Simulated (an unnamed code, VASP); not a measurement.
Two plane-wave programs on Na3BF8

The input POSCAR:

```
Na3BF8
1.0
    0.0000000000      5.3582230000      0.0000000000
    5.3582230000      0.0000000000      0.0000000000
    2.6791110000      2.6791110000     -5.3504190000
B Na F
1 3 8
Direct
    0.0000000000      0.0000000000      0.0000000000
    0.7500000000      0.2500000000      0.5000000000
    0.2500000000      0.7500000000      0.5000000000
    0.5000000000      0.5000000000      0.0000000000
    0.3489000000      0.3489000000      0.7748000000
    0.3489000000      0.8763000000      0.7748000000
    0.8763000000      0.8763000000      0.7748000000
    0.8763000000      0.3489000000      0.7748000000
    0.6511000000      0.1237000000      0.2252000000
    0.6511000000      0.6511000000      0.2252000000
    0.1237000000      0.6511000000      0.2252000000
    0.1237000000      0.1237000000      0.2252000000
```

The input INCAR.step1:

```
PREC = Accurate
ENCUT = 520
ISMEAR = -1
SIGMA = 0.1
LREAL = F
LASPH = T
NELM = 100
NBANDS = 52
GGA = PE
ALGO = Normal
EDIFF = 1E-4
LWAVE = T
LCHARG = F
```

File INCAR.step2:

```
PREC = Accurate
ENCUT = 520
EDIFF = 1E-6
ISMEAR = -1
SIGMA = 0.1
LREAL = F
LASPH = T
NELM = 100
ALGO = Normal
ISIF = 2
LWAVE = F
LCHARG = F
METAGGA = R2SCAN
LMIXTAU = T
NBANDS = 52
ISTART = 1
```

KPOINTS

```
Automatic mesh
0
Gamma
  7 7 7
```

Input for the unnamed code:

```yaml
crystal:
  lattice:
    - [0.0, 5.358223, 0.0]
    - [5.358223, 0.0, 0.0]
    - [2.679111, 2.679111, -5.350419]
  atoms:
    - { symbol: B, position: [0.0, 0.0, 0.0] }
    - { symbol: Na, position: [0.75, 0.25, 0.5] }
    - { symbol: Na, position: [0.25, 0.75, 0.5] }
    - { symbol: F, position: [0.3489, 0.3489, 0.7748] }
    - { symbol: F, position: [0.3489, 0.8763, 0.7748] }
    - { symbol: F, position: [0.8763, 0.8763, 0.7748] }
    - { symbol: F, position: [0.8763, 0.3489, 0.7748] }
    - { symbol: F, position: [0.6511, 0.1237, 0.2252] }
    - { symbol: F, position: [0.6511, 0.6511, 0.2252] }
    - { symbol: F, position: [0.1237, 0.6511, 0.2252] }
    - { symbol: F, position: [0.1237, 0.1237, 0.2252] }
    - { symbol: Na, position: [0.5, 0.5, 0.0] }
  symmetry: { tolerance: 0.0003 }
kpoints:
  mp_grid: { grid: [7, 7, 7], shift: [0, 0, 0] }
  band_path:
    path:
      - [0.0, 0.0, 0.0]
      - [0.5, 0.5, 0.5]
      - [0.5, 0.5, 0.25]
      - [0.0, 0.5, 0.0]
      - [0.0, 0.0, 0.0]
      - [0.0, 0.0, -0.5]
      - [0.0, 0.37463509, -0.31268246]
      - [0.0, 0.62536491, 0.31268246]
      - [0.0, 0.0, 0.0]
      - [0.5, 0.5, 0.5]
      - [0.37463509, 0.62536491, 0.5]
    npoints: 7
magnetization:
  spin_polarized: false
scf:
  occupations: { method: fermi_dirac }
  lower_state_search: "off"
  max_iter: 200
hamiltonian:
  pseudopotentials: { kind: paw }
  xc: r2scan
basis:
  ecutwfc: 500
  fft_grid_basis: typed
output:
  forces: true
  stress: true
  eigenvalues: true
  bader: true
  populations: true
  elf: true
  write_potential: true
  volumetric_format: npy
  dos:
    e_range: [-12, 8]
    de: 0.05
    projected: { site_lists: { B: [B], F: [F], Na: [Na] } }
  write_density: true
checkpoint:
  read: saved_state
```

Alike in both runs: task single point; functional r2SCAN; k mesh 7 × 7 × 7; no spin polarisation.

|  | VASP | unnamed code |
| --- | --- | --- |
| version | VASP 6.6.1 | unnamed code |
| potentials or method | VASP PAW PBE potentials, release 64 (B, Na_pv, F) | PAW plane waves |
| plane-wave cutoff (eV) | 520 | 500 |
| occupations | fermi-dirac, width 0.1 eV | fermi-dirac |
| valence electrons in the cell | 80 | 86 |

The unnamed code gave:

| Quantity | Value |
| --- | --- |
| pressure (GPa) | -11.4 |
| rms of the force components (eV/Å) | 0.775 |

**Question.** Estimate VASP's values.

**Answer.** Pressure (GPa): -11.9; rms of the force components (eV/Å): 0.767.

VASP's potentials were made for PBE, not for r2SCAN. VASP's potentials hold 80 valence electrons a cell and the unnamed code's 86, so a difference there can come from the potentials and not from the codes.

Run times:

|  | unnamed code | VASP |
| --- | --- | --- |
| wall time | 135 s | not given |
| run on | 1 thread | 1 core |
| processor | Intel Xeon Platinum 8488C (Sapphire Rapids) | Intel Xeon Platinum 8488C (Sapphire Rapids) |
| launch command | `dft run input.yaml --threads 1 --pin off --max-ram 2560MiB --backend cpu --events-out ev --progress --plain --runs-dir out` | `mpirun -np 1 vasp_std > vasp.out` |

Each time is that of a single run on a shared host, so it is rough. A time includes anything else that the run computed. The unnamed code was a development build.
